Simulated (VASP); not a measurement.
Here is a VASP 6.6.1 calculation.

The input INCAR:

```
SYSTEM = ScAl2
PREC = Accurate
ENCUT = 500
EDIFF = 1E-6
ISMEAR = -1
SIGMA = 0.05
LREAL = .FALSE.
LASPH = .TRUE.
NELM = 120
ALGO = Normal
ISIF = 2
LWAVE = .FALSE.
LCHARG = .FALSE.
NBANDS = 26
GGA_COMPAT = .FALSE.
```

File KPOINTS:

```
Automatic mesh
0
G
  5 5 5
  0 0 0
```

Contents of POSCAR:

```
ScAl2
1.0
    0.0000000000      3.7255301814      3.7255301814
    3.7255301814      0.0000000000      3.7255301814
    3.7255301814      3.7255301814      0.0000000000
Sc Al
2 4
Direct
    0.5000000000      0.5000000000      0.5000000000
    0.7500000000      0.7500000000      0.7500000000
    0.1250000000      0.1250000000      0.1250000000
    0.6250000000      0.1250000000      0.1250000000
    0.1250000000      0.6250000000      0.1250000000
    0.1250000000      0.1250000000      0.6250000000
```

Potentials or basis: VASP PAW LDA potentials, release 64 (Sc_sv, Al).

The run is started by

```sh
$ cat potpaw_LDA.64/Sc_sv/POTCAR potpaw_LDA.64/Al/POTCAR > POTCAR
$ mpirun -np 1 vasp_std > vasp.out
```

Problem. What does it give for the pressure?

Solution. 0.2 GPa.

Problem. Predict the band gap on the k mesh.

Solution. Zero (bands 17 and 18 overlap by 2.13 eV).

Cost: the LDA single point behind this (6 atoms in its input) took 24 s of wall time on one MPI rank of Intel Xeon 8481C. The host was shared, so the time is rough.
